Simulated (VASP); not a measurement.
# Al2O3 (Pnnm) in VASP: single point with LDA

Aim: the single point of Al2O3 with LDA.

Everything below comes from runs of VASP 6.6.1. Logs are shortened: lines on timing, memory, paths and dates and some standing lists are left out, and cuts for length are marked.

## Step 1: The cell of the first run

Symmetry: Pnnm, No. 58, orthorhombic system. The conventional cell has a = 4.614 Å, b = 9.563 Å, c = 3.120 Å, α = 90.00°, β = 90.00°, γ = 90.00°. Al (site symmetry m) has 4 O at 1.68 to 1.82 Å within 2.2 Å. Within 2.4 Å of O (site symmetry m) lie 3 Al at 1.82 Å. O (site symmetry 2/m) has 2 Al at 1.68 Å within 2.2 Å.

## Step 2: Single point, LDA

File INCAR:

```
SYSTEM = Al2O3
PREC = Accurate ; ENCUT = 520
EDIFF = 1E-6 ; ISMEAR = 0
SIGMA = 0.01 ; LREAL = .FALSE.
LASPH = .TRUE. ; NELM = 100
ALGO = Normal ; ISIF = 2
LWAVE = .FALSE. ; LCHARG = .TRUE.
LELF = .TRUE. ; LVHAR = .TRUE.
NBANDS = 35
```

File KPOINTS:

```
Automatic mesh
0
G
  4 2 6
  0 0 0
```

File POSCAR:

```
Al2O3
1.0
    4.6137800000      0.0000000000      0.0000000000
    0.0000000000      9.5632800000      0.0000000000
    0.0000000000      0.0000000000      3.1198600000
Al O
4 6
Direct
    0.5170200000      0.3245700000      0.5000000000
    0.4829700000      0.6754300000      0.5000000000
    0.0170200000      0.1754300000      0.0000000000
    0.9829800000      0.8245700000      0.0000000000
    0.8763600000      0.2469500000      0.5000000000
    0.0000000000      0.0000000000      0.0000000000
    0.6236400000      0.7469500000      0.0000000000
    0.3763700000      0.2530500000      0.0000000000
    0.1236300000      0.7530500000      0.5000000000
    0.5000000000      0.5000000000      0.5000000000
```

Potentials or basis: VASP PAW LDA potentials, release 64 (Al, O).

Command:

```console
$ cat potpaw_LDA.64/Al/POTCAR potpaw_LDA.64/O/POTCAR > POTCAR
$ mpirun -np 1 vasp_std > vasp.out
```

OUTCAR:

```text
SYSTEM = Al2O3
   PREC = Accurate
   ENCUT = 520
   EDIFF = 1E-6
   ISMEAR = 0
   LREAL = .FALSE.
   LASPH = .TRUE.
   NELM = 100
   ISIF = 2

 ion  position               nearest neighbor table
   1  0.517  0.325  0.500-  10 1.68   5 1.82   8 1.82   8 1.82   3 3.13   3 3.13   3 3.13   3 3.13
                             2 3.36
   2  0.483  0.675  0.500-  10 1.68   9 1.82   7 1.82   7 1.82   4 3.13   4 3.13   4 3.13   4 3.13
                             1 3.36
   3  0.017  0.175  0.000-   6 1.68   8 1.82   5 1.82   5 1.82   1 3.13   1 3.13   1 3.13   1 3.13
                             4 3.36
   4  0.983  0.825  0.000-   6 1.68   7 1.82   9 1.82   9 1.82   2 3.13   2 3.13   2 3.13   2 3.13
                             3 3.36
   5  0.876  0.247  0.500-   1 1.82   3 1.82   3 1.82
   6  0.000  0.000  0.000-   3 1.68   4 1.68
   7  0.624  0.747  0.000-   4 1.82   2 1.82   2 1.82
   8  0.376  0.253  0.000-   3 1.82   1 1.82   1 1.82
   9  0.124  0.753  0.500-   2 1.82   4 1.82   4 1.82
  10  0.500  0.500  0.500-   1 1.68   2 1.68

  LATTYP: Found a simple orthorhombic cell.
 ALAT       =     3.1198600000
 B/A-ratio  =     1.4788419993
 C/A-ratio  =     3.0652913913

  Lattice vectors:

 A1 = (   0.0000000000,   0.0000000000,   3.1198600000)
 A2 = (   4.6137800000,   0.0000000000,   0.0000000000)
 A3 = (   0.0000000000,   9.5632800000,   0.0000000000)

Analysis of symmetry for initial positions (statically):
=====================================================================
 Subroutine PRICEL returns:
 Original cell was already a primitive cell.

 Routine SETGRP: Setting up the symmetry group for a
 simple orthorhombic supercell.

 Subroutine GETGRP returns: Found  2 space group operations
 (whereof  2 operations were pure point group operations)
 out of a pool of  8 trial point group operations.

The static configuration has the point symmetry C_1h.

Analysis of symmetry for dynamics (positions and initial velocities):
=====================================================================
 Subroutine PRICEL returns:
 Original cell was already a primitive cell.

 Routine SETGRP: Setting up the symmetry group for a
 simple orthorhombic supercell.

 Subroutine GETGRP returns: Found  2 space group operations
 (whereof  2 operations were pure point group operations)
[... 122 lines left out ...]
   NFREE  =      0    steps in history (QN), initial steepest desc. (CG)
   ISIF   =      2    stress and relaxation
   ISYM   =      2    0-nonsym 1-usesym 2-fastsym
   POTIM  = 0.5000    time-step for ionic-motion
   TEBEG  =    0.0;   TEEND  =   0.0 temperature during run
   PSTRESS=    0.0 pullay stress
   NELECT =      48.0000    total number of electrons
   NUPDOWN=      -1.0000    fix difference up-down
   EMIN   =  10.00;   EMAX   =-10.00  energy-range for DOS
   EFERMI =   0.00;   METHOD = LEGACY
   ISMEAR =     0;   SIGMA  =   0.01  broadening in eV -4-tet -1-fermi 0-gaus
   EFERMI_NEDOS =   21; number of points for ismear=-14 and -15
   IALGO  =     38    algorithm
   IMIX   =      4    mixing-type and parameters
     AMIX     =   0.40;   BMIX     =  1.00
     AMIX_MAG =   1.60;   BMIX_MAG =  1.00
  volume/ion in A,a.u.               =      13.77        92.90
  Fermi-wavevector in a.u.,A,eV,Ry     =   1.152274  2.177481 18.064925  1.327735
  Thomas-Fermi vector in A             =   2.288926
   LORBIT       =      0    0 simple, 1 ext, 2 COOP (PROOUT), +10 PAW based schemes
   GGA     = CA    functional components
   LHFCALC =     F    Hartree Fock is set to
   AEXX    =    0.0000 exact exchange contribution
   IVDW    =     0    specifies the selected vdW correction
   LEPSILON=     F    determine dielectric tensor
   LRPA    =     F    only Hartree local field effects (RPA)
 non-spin polarized calculation
 Gauss-broadening in eV      SIGMA  =   0.01
  energy-cutoff  :      520.00
  volume of cell :      137.66
 maximum number of plane-waves:      3737
 NGX is ok and might be reduce to    36

 number of electron      48.0000029 magnetization

 Free energy of the ion-electron system (eV)
  ---------------------------------------------------
  ext. energy  EPLUGINS =         0.00000000
  ---------------------------------------------------
  free energy    TOTEN  =       -80.66350875 eV

  energy without entropy =      -80.66350875  energy(sigma->0) =      -80.66350875

 E-fermi :   1.5921     XC(G=0):  -9.3198

 val. band max:        1.5142127387   @ k =   0.0000   0.0000   0.0000
 cond. band min:       4.8648124467   @ k =   0.0000   0.0000   0.0000
 fundamental gap:      3.3505997080
 Fermi energy:         1.5921071487

 k-point     1 :       0.0000    0.0000    0.0000
  band No.  band energies     occupation
      1     -17.1441      2.00000
      2     -17.0658      2.00000
      3     -15.7604      2.00000
      4     -15.7308      2.00000
      5     -14.4955      2.00000
      6     -14.3721      2.00000
[... 901 lines left out ...]
     34      11.7549      0.00000
     35      11.8888      0.00000

------------------------ aborting loop because EDIFF is reached ----------------------------------------

  FORCE on cell =-STRESS in cart. coord.  units (eV):
  Direction    XX          YY          ZZ          XY          YZ          ZX
  --------------------------------------------------------------------------------------
  -------------------------------------------------------------------------------------
  Total       -3.5378958     -3.4963965     -8.0762359     -0.0005161      0.0000000      0.0000000
  in kB      -41.1771954    -40.6941896    -93.9984557     -0.0060072      0.0000000      0.0000000
  external PRESSURE =     -58.6232803 kB  Pullay stress =       0.0000000 kB

 VOLUME and BASIS-vectors are now :
 -----------------------------------------------------------------------------
  energy-cutoff  :      520.00
  volume of cell :      137.66
      direct lattice vectors                 reciprocal lattice vectors
     4.613780000  0.000000000  0.000000000     0.216742021  0.000000000  0.000000000
     0.000000000  9.563280000  0.000000000     0.000000000  0.104566634  0.000000000
     0.000000000  0.000000000  3.119860000     0.000000000  0.000000000  0.320527203

 POSITION                                       TOTAL-FORCE (eV/Angst)
 -----------------------------------------------------------------------------------
      2.38542      3.10395      1.55993         0.078633     -0.054556      0.000000
      2.22832      6.45933      1.55993        -0.077892      0.054759      0.000000
      0.07853      1.67769      0.00000         0.078726      0.054828      0.000000
      4.53525      7.88559      0.00000        -0.078893     -0.054553      0.000000
      4.04333      2.36165      1.55993        -0.193053     -0.015977      0.000000
      0.00000      0.00000      0.00000         0.000065      0.000053      0.000000
      2.87734      7.14329      0.00000         0.192822     -0.016066      0.000000
      1.73649      2.41999      0.00000        -0.194144      0.015638      0.000000
      0.57040      7.20163      1.55993         0.193852      0.015760      0.000000
      2.30689      4.78164      1.55993        -0.000116      0.000113      0.000000
 -----------------------------------------------------------------------------------
    total drift:                               -0.000007     -0.000001      0.000000

  FREE ENERGIE OF THE ION-ELECTRON SYSTEM (eV)
  ---------------------------------------------------
  free  energy   TOTEN  =       -80.6635087458 eV

  energy  without entropy=      -80.6635087458  energy(sigma->0) =      -80.66350875
```

OSZICAR:

```text
N       E                     dE             d eps       ncg     rms          rms(c)
DAV:   1     0.247734910788E+03    0.24773E+03   -0.22996E+04  1680   0.122E+03
DAV:   2    -0.717351161692E+02   -0.31947E+03   -0.30682E+03  2237   0.270E+02
DAV:   3    -0.926645702142E+02   -0.20929E+02   -0.20818E+02  2159   0.734E+01
DAV:   4    -0.928981961603E+02   -0.23363E+00   -0.23339E+00  2037   0.878E+00
DAV:   5    -0.929013593056E+02   -0.31631E-02   -0.31620E-02  2070   0.101E+00    0.202E+01
DAV:   6    -0.811037453490E+02    0.11798E+02   -0.45801E+01  1887   0.342E+01    0.772E+00
DAV:   7    -0.808624392683E+02    0.24131E+00   -0.10393E+00  1910   0.540E+00    0.384E+00
DAV:   8    -0.806873921686E+02    0.17505E+00   -0.11910E-01  2098   0.237E+00    0.128E+00
DAV:   9    -0.806614685023E+02    0.25924E-01   -0.30225E-02  2114   0.131E+00    0.240E-01
DAV:  10    -0.806628187495E+02   -0.13502E-02   -0.38774E-03  1839   0.315E-01    0.179E-01
DAV:  11    -0.806635528352E+02   -0.73409E-03   -0.15502E-03  1908   0.235E-01    0.711E-02
DAV:  12    -0.806634914695E+02    0.61366E-04   -0.49536E-04  2098   0.138E-01    0.160E-02
DAV:  13    -0.806635063477E+02   -0.14878E-04   -0.78169E-05  1880   0.465E-02    0.961E-03
DAV:  14    -0.806635087290E+02   -0.23813E-05   -0.79232E-06  1968   0.150E-02    0.313E-03
DAV:  15    -0.806635087458E+02   -0.16755E-07   -0.34799E-07  1397   0.370E-03
   1 F= -.80663509E+02 E0= -.80663509E+02  d E =-.524204E-30
```

It took 90 s on 1 thread of Intel Xeon Platinum 8488C (Sapphire Rapids), shared host; peak memory 0.23 GiB.

What came out:

* Free energy: -80.6635 eV
* Pressure: -5.9 GPa
* Largest force: 0.195 eV/Å
* Band gap on the k mesh: 3.35 eV

Forces on the atoms (eV/Å):
```
Al   0.079 -0.055  0.000
Al  -0.078  0.055  0.000
Al   0.079  0.055  0.000
Al  -0.079 -0.055  0.000
O   -0.193 -0.016  0.000
O    0.000  0.000  0.000
O    0.193 -0.016  0.000
O   -0.194  0.016  0.000
O    0.194  0.016  0.000
O    0.000  0.000  0.000
```

Caveat: the stress differs along the axes, from -9 to -4 GPa.
